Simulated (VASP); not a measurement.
Set up this calculation in VASP 6.6.1, as the native input.

```yaml
Task: single point
Functional: PBE
Potentials_or_basis: VASP PAW PBE potentials, release 64 (Si, Ge_d)
Cutoff: 410 eV
k_mesh: 12 × 12 × 1
Occupations: gaussian, width 0.1 eV
Spin: no spin polarisation
Dipole_correction: yes
Further_INCAR_settings: ALGO = Normal; EDIFF = 1e-06; NBANDS = 16; NELMDL = -8
```

The structure of SiGe lies in POSCAR:

```
SiGe
1.0
    4.0480000000      0.0000000000      0.0000000000
   -2.0240000000      3.5056708345      0.0000000000
    0.0000000000      0.0000000000     28.0000000000
Si Ge
1 1
Direct
    0.3333333333      0.6666666667      0.5153035714
    0.6666666667      0.3333333333      0.4846964286
```

One way to write it, as run:

INCAR

```
  PREC = Accurate
  ENCUT = 410
  EDIFF = 1E-6
  ISMEAR = 0
  SIGMA = 0.1
  LREAL = False
  LASPH = True
  NELM = 120
  ALGO = Normal
  ISIF = 2
  LWAVE = False
  LCHARG = False
  LDIPOL = True
  IDIPOL = 3
  DIPOL = 0.5 0.5 0.500
  GGA = PE
  NBANDS = 16
  GGA_COMPAT = False
  NELMDL = -8
```

KPOINTS

```
regular mesh
0
Gamma
  12 12 1
```

Potentials or basis: VASP PAW PBE potentials, release 64 (Si, Ge_d).

Launch:

```bash
$ cat potpaw_PBE.64/Si/POTCAR potpaw_PBE.64/Ge_d/POTCAR > POTCAR
$ mpirun -np 1 vasp_std > vasp.out
```

Results of the run:

- Largest force: 1.221 eV/Å
- Band gap on the k mesh: 0.01 eV

Caveat: the smearing spreads over this small gap; semilocal functionals underestimate gaps, and a narrow one can read as zero.

Run time: 5.2 min on 1 thread of Intel Xeon 8481C (shared host), peak memory 0.41 GiB.
